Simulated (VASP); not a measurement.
A run of VASP 6.6.1:

Contents of INCAR:

```
  ALGO = Normal
  EDIFF = 1E-6
  ENCUT = 520
  GGA = PE
  ISIF = 2
  ISMEAR = -1
  LASPH = T
  LCHARG = F
  LREAL = F
  LWAVE = F
  NBANDS = 14
  NELM = 80
  PREC = Accurate
  SIGMA = 0.05
```

Contents of KPOINTS:

```
k-points
0
Gamma
  13 13 7
```

Contents of POSCAR:

```
Na
1.0
    3.7795160430      0.0000000000      0.0000000000
   -1.8897580215      3.2731569073      0.0000000000
    0.0000000000      0.0000000000      6.1744453329
Na
2
Direct
    0.3333333333      0.6666666667      0.2500000000
    0.6666666667      0.3333333333      0.7500000000
```

Potentials or basis: VASP PAW PBE potentials, release 64 (Na_pv).

The run is started by

```console
$ cat potpaw_PBE.64/Na_pv/POTCAR > POTCAR
$ mpirun -np 1 vasp_std > vasp.out
```

Hardware: 1 thread of Oxide Virtual Turin-like Processor (shared host).

Q: How long does it take, and how much memory?

A: Wall time 45 s on 1 thread of Oxide Virtual Turin-like Processor, with other jobs on the host, peak memory 0.18 GiB. Counts: scf iterations 9, k points 84.
